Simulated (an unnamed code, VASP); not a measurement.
# Two plane-wave programs on PbO

The input INCAR:

```
SYSTEM = PbO
ALGO = Normal
EDIFF = 1E-6
ENCUT = 600
GGA = PE
GGA_COMPAT = .False.
ISIF = 2
ISMEAR = 0
ISPIN = 2
LASPH = .True.
LCHARG = .False.
LORBIT = 11
LREAL = .False.
LWAVE = .False.
MAGMOM = 0.2 0.2 0.2 0.2
NBANDS = 32
NELM = 200
PREC = Accurate
SIGMA = 0.05
```

KPOINTS

```
k-points
0
Gamma
  6 6 6
  0 0 0
```

File POSCAR:

```
PbO
1.0
    4.0218434757      0.0000000000      0.0000000000
    0.0000000000      4.0218434757      0.0000000000
    0.0000000000      0.0000000000      4.9042161873
Pb O
2 2
Direct
    0.5000000000      0.0000000000      0.2421217490
    0.0000000000      0.5000000000      0.7578782510
    0.0000000000      0.0000000000      0.0000000000
    0.5000000000      0.5000000000      0.0000000000
```

Input for the unnamed code:

```yaml
crystal:
  lattice:
    - [4.021843475704, 8.915466621366e-35, 0.0]
    - [8.915466621366e-35, 4.021843475704, 0.0]
    - [0.0, 0.0, 4.904216187287]
  atoms:
    - { symbol: Pb, position: [0.5, 9.455771257956e-38, 0.2421217490172], spin: 0.2 }
    - { symbol: Pb, position: [-2.12754853304e-37, 0.5, 0.7578782509828], spin: 0.2 }
    - { symbol: O, position: [-2.363942814489e-38, -2.836731377387e-37, -1.730324107312e-19], spin: 0.2 }
    - { symbol: O, position: [0.5, 0.5, -1.730324107312e-19], spin: 0.2 }
basis:
  ecutwfc: 420
  ecutrho_ratio: 4
kpoints:
  mp_grid: { grid: [6, 6, 6] }
hamiltonian:
  xc: pbe
scf:
  occupations: { method: gaussian, width: 0.05 }
output:
  forces: true
  stress: true
magnetization:
  spin_polarized: true
```

Alike in both runs: task single point; functional PBE; k mesh 6 × 6 × 6; occupations gaussian, width 0.05 eV; collinear spin.

|  | VASP | unnamed code |
| --- | --- | --- |
| version | VASP 6.6.1 | unnamed code |
| potentials or method | VASP PAW PBE potentials, release 64 (Pb_d, O) | scalar-relativistic, plane waves, PAW |
| plane-wave cutoff (eV) | 600 | 420 |
| valence electrons in the cell | 40 | 40 |

|  | VASP | unnamed code | unnamed code less VASP |
| --- | --- | --- | --- |
| pressure (GPa) | 2.7 | 2.6 | -0.04 |
| traceless stress, the component that is largest in VASP (GPa) | -0.13 | -0.12 | +0.016 |
| rms of the force components (eV/Å) | 0.015 | 0.001 | -0.0145 |
| net moment per atom (μB) | 0.00 | 0.00 | 0.000 |

Atom by atom the forces differ by 0.015 eV/Å (rms over components). The unnamed code's warnings: seeded moment not kept.

Neither program's run includes spin-orbit coupling.

Time and hardware:

|  | unnamed code | VASP |
| --- | --- | --- |
| wall time | 3.7 s | not given |
| run on | 4 threads | 1 core |
| processor | Arm Neoverse V2 | virtual AMD Turin |
| launch command | `dft run input.yaml --threads 4 --pin off --max-ram 8192MiB --backend cpu --events-out ev --progress --plain --runs-dir out` | `mpirun -np 1 vasp_std > vasp.out` |

Each run was timed once on a shared host, so it is rough. A run may also have computed things that aren't shown. The unnamed code was a development build.
